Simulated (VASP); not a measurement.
# Tc (Fm-3m) in VASP: a series of runs

The runs below take Tc through single point, with PBE.

Everything below comes from runs of VASP 6.6.1. Logs are shortened: lines on timing, memory, paths and dates and some standing lists are left out, and cuts for length are marked.

## 1. The cell of the first run

The structure is cubic, space group Fm-3m (No. 225). The conventional cell has a = 3.900 Å, b = 3.900 Å, c = 3.900 Å, α = 90.00°, β = 90.00°, γ = 90.00°. Tc (site symmetry m-3m) has 12 Tc at 2.76 Å within 3.6 Å.

This isn't the form of Tc at room conditions, which is hcp.

## 2. Single point, PBE

Input file INCAR:

```
PREC = Accurate
ENCUT = 500
EDIFF = 1E-6
ISMEAR = 1
SIGMA = 0.2
LREAL = False
LASPH = True
NELM = 120
ALGO = Normal
ISIF = 2
LWAVE = False
LCHARG = True
GGA = PE
LELF = True
LVHAR = True
NBANDS = 12
GGA_COMPAT = False
```

Input file KPOINTS:

```
regular mesh
0
Gamma
  14 14 14
```

Input file POSCAR:

```
Tc
1.0
    0.0000000000      1.9500000000      1.9500000000
    1.9500000000      0.0000000000      1.9500000000
    1.9500000000      1.9500000000      0.0000000000
Tc
1
Direct
    0.0000000000      0.0000000000      0.0000000000
```

Potentials or basis: VASP PAW PBE potentials, release 64 (Tc_pv).

Run with:

```console
$ cat potpaw_PBE.64/Tc_pv/POTCAR > POTCAR
$ mpirun -np 1 vasp_std > vasp.out
```

OUTCAR:

```text
PREC = Accurate
   ENCUT = 500
   EDIFF = 1E-6
   ISMEAR = 1
   LREAL = False
   LASPH = True
   NELM = 120
   ISIF = 2
   GGA = PE

 ion  position               nearest neighbor table
   1  0.000  0.000  0.000-

  LATTYP: Found a face centered cubic cell.
 ALAT       =     3.9000000000

  Lattice vectors:

 A1 = (   0.0000000000,   1.9500000000,   1.9500000000)
 A2 = (   1.9500000000,   0.0000000000,   1.9500000000)
 A3 = (   1.9500000000,   1.9500000000,   0.0000000000)

Analysis of symmetry for initial positions (statically):
=====================================================================
 Subroutine PRICEL returns:
 Original cell was already a primitive cell.

 Routine SETGRP: Setting up the symmetry group for a
 face centered cubic supercell.

 Subroutine GETGRP returns: Found 48 space group operations
 (whereof 48 operations were pure point group operations)
 out of a pool of 48 trial point group operations.

The static configuration has the point symmetry O_h .

Analysis of symmetry for dynamics (positions and initial velocities):
=====================================================================
 Subroutine PRICEL returns:
 Original cell was already a primitive cell.

 Routine SETGRP: Setting up the symmetry group for a
 face centered cubic supercell.

 Subroutine GETGRP returns: Found 48 space group operations
 (whereof 48 operations were pure point group operations)
 out of a pool of 48 trial point group operations.

The dynamic configuration has the point symmetry O_h .

 Subroutine INISYM returns: Found 48 space group operations
 (whereof 48 operations are pure point group operations),
 and found     1 'primitive' translations

----------------------------------------------------------------------------------------

                                     Primitive cell

  volume of cell :      14.8297

  direct lattice vectors                    reciprocal lattice vectors
     0.000000000  1.950000000  1.950000000    -0.256410256  0.256410256  0.256410256
     1.950000000  0.000000000  1.950000000     0.256410256 -0.256410256  0.256410256
     1.950000000  1.950000000  0.000000000     0.256410256  0.256410256 -0.256410256

  length of vectors
     2.757716447  2.757716447  2.757716447     0.444115592  0.444115592  0.444115592

  position of ions in fractional coordinates (direct lattice)
     0.000000000  0.000000000  0.000000000

  ion indices of the primitive-cell ions
   primitive index   ion index
                 1           1

----------------------------------------------------------------------------------------

 KPOINTS: regular mesh

Automatic generation of k-mesh.
 Grid dimensions read from file:
 generate k-points for:   14   14   14

 Generating k-lattice:

  Cartesian coordinates                     Fractional coordinates (reciprocal lattice)
    -0.018315018  0.018315018  0.018315018     0.071428571  0.000000000  0.000000000
     0.018315018 -0.018315018  0.018315018     0.000000000  0.071428571  0.000000000
     0.018315018  0.018315018 -0.018315018     0.000000000  0.000000000  0.071428571

  Length of vectors
     0.031722542  0.031722542  0.031722542

  Shift w.r.t. Gamma in fractional coordinates (k-lattice)
     0.000000000  0.000000000  0.000000000

 Subroutine IBZKPT returns following result:
 ===========================================

 Found    104 irreducible k-points:

 Following reciprocal coordinates:
            Coordinates               Weight
  0.000000  0.000000  0.000000      1.000000
  0.071429  0.000000  0.000000      8.000000
  0.142857  0.000000  0.000000      8.000000
  0.214286  0.000000  0.000000      8.000000
  0.285714  0.000000  0.000000      8.000000
  0.357143  0.000000  0.000000      8.000000
[... 16 lines left out ...]
  0.214286  0.142857  0.000000     24.000000
  0.285714  0.142857  0.000000     24.000000
 [... further k-points ...]
   k-points           NKPTS =    104   k-points in BZ     NKDIM =    104   number of bands    NBANDS=     12
   number of dos      NEDOS =    301   number of ions     NIONS =      1
   total plane-waves  NPLWV =   8000
   dimension x,y,z NGX =    20 NGY =   20 NGZ =   20
   dimension x,y,z NGXF=    40 NGYF=   40 NGZF=   40
   ions per type =               1
   NGX,Y,Z   is equivalent  to a cutoff of  12.06, 12.06, 12.06 a.u.
   NGXF,Y,Z  is equivalent  to a cutoff of  24.11, 24.11, 24.11 a.u.
 SYSTEM =  unknown system
   PREC   = accura    normal or accurate (medium, high low for compatibility)
   ISTART =      0    job   : 0-new  1-cont  2-samecut
   ICHARG =      2    charge: 1-file 2-atom 10-const
   ISPIN  =      1    spin polarized calculation?
   LNONCOLLINEAR =      F non collinear calculations
   LSORBIT =      F    spin-orbit coupling
   LASPH  =      T    aspherical Exc in radial PAW
   ENCUT  =  500.0 eV  36.75 Ry    6.06 a.u.   5.03  5.03  5.03*2*pi/ulx,y,z
   NELM   =    120;   NELMIN=  2; NELMDL= -5     # of ELM steps
   EDIFF  = 0.1E-05   stopping-criterion for ELM
   LREAL  =      F    real-space projection
   EDIFFG = 0.1E-04   stopping-criterion for IOM
   NSW    =      0    number of steps for IOM
   IBRION =     -1    ionic relax: 0-MD 1-quasi-New 2-CG
   NFREE  =      0    steps in history (QN), initial steepest desc. (CG)
   ISIF   =      2    stress and relaxation
   ISYM   =      2    0-nonsym 1-usesym 2-fastsym
   POTIM  = 0.5000    time-step for ionic-motion
   TEBEG  =    0.0;   TEEND  =   0.0 temperature during run
   PSTRESS=    0.0 pullay stress
   NELECT =      13.0000    total number of electrons
   NUPDOWN=      -1.0000    fix difference up-down
   EMIN   =  10.00;   EMAX   =-10.00  energy-range for DOS
   EFERMI =   0.00;   METHOD = LEGACY
   ISMEAR =     1;   SIGMA  =   0.20  broadening in eV -4-tet -1-fermi 0-gaus
   EFERMI_NEDOS =   21; number of points for ismear=-14 and -15
   IALGO  =     38    algorithm
   IMIX   =      4    mixing-type and parameters
     AMIX     =   0.40;   BMIX     =  1.00
     AMIX_MAG =   1.60;   BMIX_MAG =  1.00
  volume/ion in A,a.u.               =      14.83       100.08
  Fermi-wavevector in a.u.,A,eV,Ry     =   1.566792  2.960808 33.400086  2.454837
  Thomas-Fermi vector in A             =   2.669068
   LORBIT       =      0    0 simple, 1 ext, 2 COOP (PROOUT), +10 PAW based schemes
   GGA     = PE    functional components
   LHFCALC =     F    Hartree Fock is set to
   AEXX    =    0.0000 exact exchange contribution
   IVDW    =     0    specifies the selected vdW correction
   LEPSILON=     F    determine dielectric tensor
   LRPA    =     F    only Hartree local field effects (RPA)
 non-spin polarized calculation
 Methfessel and Paxton  Order N= 1 SIGMA  =   0.20
  energy-cutoff  :      500.00
  volume of cell :       14.83
 maximum number of plane-waves:       388
   NGX =  9   NGY =  9   NGZ =  9

 number of electron      13.0000003 magnetization

 Free energy of the ion-electron system (eV)
  ---------------------------------------------------
  ext. energy  EPLUGINS =         0.00000000
  ---------------------------------------------------
  free energy    TOTEN  =       -10.27735206 eV

  energy without entropy =      -10.27774738  energy(sigma->0) =      -10.27748384

 E-fermi :  12.1906     XC(G=0): -13.5919

 val. band max:       12.1603306236   @ k =  -0.4286   0.2857   0.1429
 cond. band min:      12.2201249204   @ k =   0.3571   0.2143   0.0000
 fundamental gap:      0.0597942968
 Fermi energy:        12.1906324318

 k-point     1 :       0.0000    0.0000    0.0000
  band No.  band energies     occupation
      1     -26.1695      2.00000
      2     -26.1695      2.00000
      3     -26.1695      2.00000
      4       4.8841      2.00000
      5      10.5174      2.00000
      6      10.5174      2.00000
      7      10.5174      2.00000
      8      13.0150     -0.00000
      9      13.0150     -0.00000
     10      26.2649      0.00000
     11      31.6938      0.00000
     12      31.6938      0.00000

 k-point     2 :       0.0714    0.0000    0.0000
  band No.  band energies     occupation
      1     -26.2293      2.00000
      2     -26.1773      2.00000
      3     -26.1773      2.00000
      4       5.0941      2.00000
      5      10.3952      2.00000
      6      10.6080      2.00000
      7      10.6080      2.00000
      8      12.9518     -0.00000
      9      12.9518     -0.00000
     10      26.6388      0.00000
     11      30.7622      0.00000
     12      32.0511      0.00000

 k-point     3 :       0.1429    0.0000    0.0000
  band No.  band energies     occupation
      1     -26.3941      2.00000
      2     -26.1986      2.00000
      3     -26.1986      2.00000
      4       5.6732      2.00000
      5      10.1245      2.00000
      6      10.8167      2.00000
      7      10.8167      2.00000
      8      12.8495     -0.00003
      9      12.8495     -0.00003
     10      27.5765      0.00000
     11      29.1140      0.00000
     12      33.0733      0.00000
[... 286 lines left out ...]
 k-point    23 :       0.2143    0.1429    0.0000
  band No.  band energies     occupation
      1     -26.5385      2.00000
      2     -26.2869      2.00000
      3     -26.2777      2.00000
      4       6.5363      2.00000
      5       9.3530      2.00000
      6      11.2385      2.00000
      7      11.4460      2.00000
      8      12.0872      1.75876
      9      13.5075     -0.00000
     10      29.1007      0.00000
     11      29.2583      0.00000
     12      32.3201      0.00000

 k-point    24 :       0.2857    0.1429    0.0000
  band No.  band energies     occupation
      1     -26.7453      2.00000
      2     -26.3251      2.00000
      3     -26.3134      2.00000
      4       7.2070      2.00000
      5       9.2099      2.00000
      6      10.8123      2.00000
      7      11.5488      2.00006
      8      12.8919     -0.00001
      9      13.8803     -0.00000
     10      27.7009      0.00000
     11      29.8369      0.00000
     12      32.5017      0.00000

 [... further k-points ...]
[... 5 lines left out ...]
  --------------------------------------------------------------------------------------
  -------------------------------------------------------------------------------------
  Total       -0.6440754     -0.6440754     -0.6440754     -0.0000000      0.0000000      0.0000000
  in kB      -69.5846544    -69.5846544    -69.5846544     -0.0000000      0.0000000      0.0000000
  external PRESSURE =     -69.5846544 kB  Pullay stress =       0.0000000 kB

 VOLUME and BASIS-vectors are now :
 -----------------------------------------------------------------------------
  energy-cutoff  :      500.00
  volume of cell :       14.83
      direct lattice vectors                 reciprocal lattice vectors
     0.000000000  1.950000000  1.950000000    -0.256410256  0.256410256  0.256410256
     1.950000000  0.000000000  1.950000000     0.256410256 -0.256410256  0.256410256
     1.950000000  1.950000000  0.000000000     0.256410256  0.256410256 -0.256410256

 POSITION                                       TOTAL-FORCE (eV/Angst)
 -----------------------------------------------------------------------------------
      0.00000      0.00000      0.00000        -0.000000      0.000000     -0.000000
 -----------------------------------------------------------------------------------
    total drift:                               -0.000000     -0.000000     -0.000000

  FREE ENERGIE OF THE ION-ELECTRON SYSTEM (eV)
  ---------------------------------------------------
  free  energy   TOTEN  =       -10.2773520630 eV

  energy  without entropy=      -10.2777473824  energy(sigma->0) =      -10.27748384
```

Wall time 13 s (1 thread of AMD EPYC 7R13 (Zen 3), shared host); peak memory 0.1 GiB.

Results:

```yaml
Free_energy: -10.2774 eV
Pressure: -7.0 GPa
Band_gap_on_the_k_mesh: zero (an odd number of electrons rules out a gap without spin polarisation)
```

Caveat: the cell stands under tension.

## 3. Single point, PBE

Input file INCAR:

```
ALGO = Normal
EDIFF = 1E-6
ENCUT = 500
GGA = PE
GGA_COMPAT = F
ISIF = 2
ISMEAR = -1
LASPH = T
LCHARG = F
LREAL = F
LWAVE = F
NBANDS = 12
NELM = 120
PREC = Accurate
SIGMA = 0.15
```

Input file KPOINTS:

```
k-points
0
Gamma
  14 14 14
```

POSCAR is that of step 2.

Potentials or basis: VASP PAW PBE potentials, release 64 (Tc_pv).

Run with:

```console
$ cat potpaw_PBE.64/Tc_pv/POTCAR > POTCAR
$ mpirun -np 1 vasp_std > vasp.out
```

OUTCAR:

```text
EDIFF = 1E-6
   ENCUT = 500
   GGA = PE
   ISIF = 2
   ISMEAR = -1
   LASPH = T
   LREAL = F
   NELM = 120
   PREC = Accurate

 ion  position               nearest neighbor table
   1  0.000  0.000  0.000-

  LATTYP: Found a face centered cubic cell.
 ALAT       =     3.9000000000

  Lattice vectors:

 A1 = (   0.0000000000,   1.9500000000,   1.9500000000)
 A2 = (   1.9500000000,   0.0000000000,   1.9500000000)
 A3 = (   1.9500000000,   1.9500000000,   0.0000000000)

Analysis of symmetry for initial positions (statically):
[... 529 lines left out ...]
      6      10.8166      1.99981
      7      11.5532      1.97440
      8      12.8964      0.01972
      9      13.8864      0.00003
     10      27.7026      0.00000
     11      29.8364      0.00000
     12      32.5037      0.00000

 [... further k-points ...]
[... 5 lines left out ...]
  --------------------------------------------------------------------------------------
  -------------------------------------------------------------------------------------
  Total       -0.5941540     -0.5941540     -0.5941540      0.0000000     -0.0000000     -0.0000000
  in kB      -64.1912426    -64.1912426    -64.1912426      0.0000000     -0.0000000     -0.0000000
  external PRESSURE =     -64.1912426 kB  Pullay stress =       0.0000000 kB

 VOLUME and BASIS-vectors are now :
 -----------------------------------------------------------------------------
  energy-cutoff  :      500.00
  volume of cell :       14.83
      direct lattice vectors                 reciprocal lattice vectors
     0.000000000  1.950000000  1.950000000    -0.256410256  0.256410256  0.256410256
     1.950000000  0.000000000  1.950000000     0.256410256 -0.256410256  0.256410256
     1.950000000  1.950000000  0.000000000     0.256410256  0.256410256 -0.256410256

 POSITION                                       TOTAL-FORCE (eV/Angst)
 -----------------------------------------------------------------------------------
      0.00000      0.00000      0.00000         0.000000     -0.000000      0.000000
 -----------------------------------------------------------------------------------
    total drift:                               -0.000000     -0.000000     -0.000000

  FREE ENERGIE OF THE ION-ELECTRON SYSTEM (eV)
  ---------------------------------------------------
  free  energy   TOTEN  =       -10.3177576235 eV

  energy  without entropy=      -10.2355400236  energy(sigma->0) =      -10.27664882
```

OSZICAR:

```text
N       E                     dE             d eps       ncg     rms          rms(c)
DAV:   1     0.114635854821E+03    0.11464E+03   -0.76371E+03  2520   0.991E+02
DAV:   2    -0.934168705925E+01   -0.12398E+03   -0.12044E+03  2720   0.306E+02
DAV:   3    -0.110683259911E+02   -0.17266E+01   -0.17227E+01  2780   0.419E+01
DAV:   4    -0.110753544178E+02   -0.70284E-02   -0.70282E-02  2728   0.295E+00
DAV:   5    -0.110754063284E+02   -0.51911E-04   -0.51910E-04  2808   0.245E-01    0.157E+01
DAV:   6    -0.103957768396E+02    0.67963E+00   -0.94610E-01  2548   0.129E+01    0.457E+00
DAV:   7    -0.103226319633E+02    0.73145E-01   -0.13515E-01  2760   0.468E+00    0.599E-01
DAV:   8    -0.103177338221E+02    0.48981E-02   -0.43249E-03  2536   0.768E-01    0.748E-02
DAV:   9    -0.103177594553E+02   -0.25633E-04   -0.50607E-05  2972   0.954E-02    0.102E-02
DAV:  10    -0.103177568302E+02    0.26251E-05   -0.33598E-06  2600   0.222E-02    0.293E-03
DAV:  11    -0.103177576235E+02   -0.79330E-06   -0.23511E-08  1448   0.169E-03
   1 F= -.10317758E+02 E0= -.10276649E+02  d E =-.822176E-01
```

stdout:

```text
POSCAR found type information on POSCAR Tc
 POSCAR found :  1 types and       1 ions
 scaLAPACK will be used
 LDA part: xc-table for (Slater+PW92), standard interpolation
 POSCAR, INCAR and KPOINTS ok, starting setup
 FFT: planning ... GRIDC
 FFT: planning ... GRID_SOFT
 FFT: planning ... GRID
 WAVECAR not read
 entering main loop
```

It took 14 s on 1 thread of AMD EPYC 7R13 (Zen 3), shared host; peak memory 0.1 GiB.

What came out:

```
Free energy            : -10.3178 eV
Pressure               : -6.4 GPa
Band gap on the k mesh : zero (an odd number of electrons rules out a gap without spin polarisation)
```

Levels at points of the mesh, in eV from the Fermi level:
| k point | band 5 | band 6 | band 7 | band 8 | band 9 | band 10 |
| --- | --- | --- | --- | --- | --- | --- |
| (0.00, 0.00, 0.00) | -1.68 | -1.68 | -1.68 | 0.82 | 0.82 | 14.06 |
| (0.50, 0.00, 0.00) | -1.84 | -1.84 | 1.22 | 2.75 | 2.75 | 10.39 |
| (0.50, 0.50, 0.00) | -5.07 | 2.70 | 3.30 | 3.30 | 3.77 | 12.87 |

Caveat: the cell stands under tension.

[end of part 1 of 2]

The gap in the log of VASP goes by the Fermi energy; the results here count the filled bands.